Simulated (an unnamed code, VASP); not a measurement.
Sn3Se in VASP and in the unnamed code

```
CELL_PARAMETERS angstrom
0.00000 3.73727 3.73727
3.72795 0.00932 3.72795
3.72795 3.72795 0.00932
ATOMIC_POSITIONS crystal
Sn 0.25000 0.25000 0.25000
Sn 0.75000 0.75000 0.75000
Sn 0.50000 0.50000 0.50000
Se 0.00000 0.00000 0.00000
```

Change from the starting cell: strain +0.0050 x Voigt [0, 0, 0, 1, 0, 0], atoms carried along.

Alike in both runs: task single point; functional PBE; k mesh 12 × 12 × 12; occupations gaussian, width 0.15 eV; no spin polarisation.

|  | VASP | unnamed code |
| --- | --- | --- |
| version | VASP 6.6.1 | unnamed code |
| potentials or method | VASP PAW PBE potentials, release 64 (Sn_d, Se) | scalar-relativistic, plane waves, PAW |
| plane-wave cutoff (eV) | 520 | 420 |
| valence electrons in the cell | 48 | 58 |

|  | VASP | unnamed code | unnamed code less VASP |
| --- | --- | --- | --- |
| gap on the k mesh at the Fermi level (eV) | none | none | - |
| pressure (GPa) | 0.1 | 0.1 | +0.03 |
| traceless stress, the component that is largest in VASP (GPa) | -0.05 | -0.05 | 0.000 |
| rms of the force components (eV/Å) | 0.005 | 0.005 | 0.0000 |

Atom by atom the forces differ by 0.000 eV/Å (rms over components). A gap of «none» marks a metal or a gap that the smearing closes. The functional is the same, so the differences come from potentials, cutoffs and numerics. VASP's potentials hold 48 valence electrons a cell and the unnamed code's 58, so a difference there can come from the potentials and not from the codes.

Time and hardware:

- unnamed code: 47 s of wall time on 1 thread of an Intel Xeon at 2.7 GHz, started by `dft run input.yaml --threads 1 --pin off --max-ram 2560MiB --backend cpu --events-out ev --progress --plain --runs-dir out`.

Each time is that of a single run on a host shared with other jobs, which can slow it. A time includes anything else that the run computed. The unnamed code was a development build. These times show the scale of the cost.
